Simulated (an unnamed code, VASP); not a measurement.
# Ru in VASP and in the unnamed code

INCAR

```
PREC     = Accurate       # precision mode
ENCUT    = 520            # plane-wave cutoff, eV
EDIFF    = 1E-7           # SCF threshold, eV
ISMEAR   = 0              # smearing method
SIGMA    = 0.15           # smearing width, eV
LREAL    = False          # projectors in reciprocal space
LASPH    = True           # aspherical terms in the spheres
NELM     = 80             # most SCF steps
ALGO     = Fast           # electronic algorithm
ISIF     = 2              # what is computed and relaxed
LWAVE    = False          # write WAVECAR
LCHARG   = False          # write CHGCAR
GGA      = CA             # functional
NBANDS   = 21             # bands
```

Contents of KPOINTS:

```
Automatic mesh
0
Gamma
  21 21 10
```

The input POSCAR:

```
Ru
1.0
    2.6740588025      0.0000000000      0.0000000000
   -1.3370294013      2.3158028542      0.0000000000
    0.0000000000      0.0000000000      4.2267610266
Ru
2
Direct
    0.3635604314      0.7271208628      0.2500000000
    0.6364395686      0.2728791372      0.7500000000
```

Input for the unnamed code:

```yaml
crystal:
  lattice:
    - [2.6740588025, 0.0, 0.0]
    - [-1.3370294013, 2.3158028542, 0.0]
    - [0.0, 0.0, 4.2267610266]
  atoms:
    - { symbol: Ru, position: [0.3635604314, 0.7271208628, 0.25] }
    - { symbol: Ru, position: [0.6364395686, 0.2728791372, 0.75] }
basis:
  ecutwfc: 420
kpoints:
  mp_grid: { grid: [21, 21, 10] }
hamiltonian:
  xc: lda
  pseudopotentials: { kind: paw, paw: { folder: soft_1 } }
scf:
  occupations: { method: gaussian, width: 0.15 }
output:
  forces: true
  stress: true
  eigenvalues: true
```

Change from the starting cell: mode 4 frozen in at +0.000 Å and mode 5 at +0.140 Å (largest displacements).

Alike in both runs: task single point; functional LDA; k mesh 21 × 21 × 10; occupations gaussian, width 0.15 eV; no spin polarisation.

|  | VASP | unnamed code |
| --- | --- | --- |
| version | VASP 6.6.1 | unnamed code |
| potentials or method | VASP PAW LDA potentials, release 64 (Ru_pv) | scalar-relativistic, plane waves, PAW |
| plane-wave cutoff (eV) | 520 | 420 |
| valence electrons in the cell | 28 | 32 |

The unnamed code gave:

| Quantity | Value |
| --- | --- |
| gap on the k mesh at the Fermi level (eV) | none |
| pressure (GPa) | 4.5 |
| traceless stress, the component that is largest in VASP (GPa) | -7.48 |
| rms of the force components (eV/Å) | 1.090 |

**Question.** Estimate VASP's values.

**Answer.** gap on the k mesh at the Fermi level (eV): none; pressure (GPa): 5.5; traceless stress, the component that is largest in VASP (GPa): -7.69; rms of the force components (eV/Å): 1.100.

The unnamed code warns that its potentials were made for another functional, while VASP's fit it. LDA's correlation is that of Perdew and Zunger in VASP and of Perdew and Wang (1992) in the unnamed code. Atom by atom the forces differ by 0.010 eV/Å (rms over components). A gap of «none» marks a metal or a gap that the smearing closes. VASP's potentials hold 28 valence electrons a cell and the unnamed code's 32, so a difference there can come from the potentials and not from the codes.

Cost of the runs:

|  | VASP | unnamed code |
| --- | --- | --- |
| wall time | not given | 38 s |
| run on | 1 core | 1 thread |
| processor | Intel Xeon Platinum 8559C (Emerald Rapids) | Arm Neoverse N1 |
| launch command | `mpirun -np 1 vasp_std > vasp.out` | `dft run input.yaml --threads 1 --pin off --max-ram 2048MiB --backend cpu --events-out ev --progress --plain --runs-dir out` |

Each run was timed once on a shared host, so it is rough. A time includes anything else that the run computed. The unnamed code was a development build.
